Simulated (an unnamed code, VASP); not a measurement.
AlVC4N4: VASP beside the unnamed code

```
CELL_PARAMETERS angstrom
5.78742 0.00000 0.00000
0.00000 5.78742 0.00000
0.00000 0.00000 5.78742
ATOMIC_POSITIONS crystal
Al 0.50000 0.50000 0.50000
V 0.00000 0.00000 0.00000
C 0.19808 0.19808 0.19808
C 0.19808 0.80192 0.80192
C 0.80192 0.19808 0.80192
C 0.80192 0.80192 0.19808
N 0.31652 0.31652 0.31652
N 0.31652 0.68348 0.68348
N 0.68348 0.31652 0.68348
N 0.68348 0.68348 0.31652
```

Alike in both runs: functional PBE; k mesh 6 × 6 × 6; occupations gaussian, width 0.01 eV; no spin polarisation.

The unnamed code relaxed the structure, and its values are those at the end. VASP's run is a single point on that final structure, the one shown.

|  | VASP | unnamed code |
| --- | --- | --- |
| version | VASP 6.6.1 | unnamed code |
| potentials or method | VASP PAW PBE potentials, release 64 (Al, V_sv, C, N) | scalar-relativistic, plane waves, PAW |
| plane-wave cutoff (eV) | 520 | 420 |
| valence electrons in the cell | 52 | 52 |

```tsv
	VASP	unnamed code	unnamed code less VASP
gap on the k mesh at the Fermi level (eV)	0.12	0.12	-0.001
least direct gap on the mesh (eV)	0.38	0.38	-0.001
pressure (GPa)	0.3	0.0	-0.27
rms of the force components (eV/Å)	0.152	0.004	-0.1479
```

One of these differences is far larger than is usual between the two programs; its cause wasn't traced.

Noted on VASP's run: the standard files for N, O and F lose accuracy on very short bonds.

Time and hardware:

|  | VASP | unnamed code |
| --- | --- | --- |
| wall time | not given | 24 s |
| run on | 1 core | 1 thread |
| processor | Intel Xeon 6975P-C (Granite Rapids) | Intel Xeon Platinum 8581C (Emerald Rapids) |
| launch command | `mpirun -np 1 vasp_std > vasp.out` | `dft run input.yaml --threads 1 --pin off --max-ram 2560MiB --backend cpu --events-out ev --progress --plain --runs-dir out` |

Each time is that of a single run on a host shared with other jobs, which can slow it. The unnamed code's time covers its whole relaxation, of 3 steps. The unnamed code was a development build. These times show the scale of the cost.
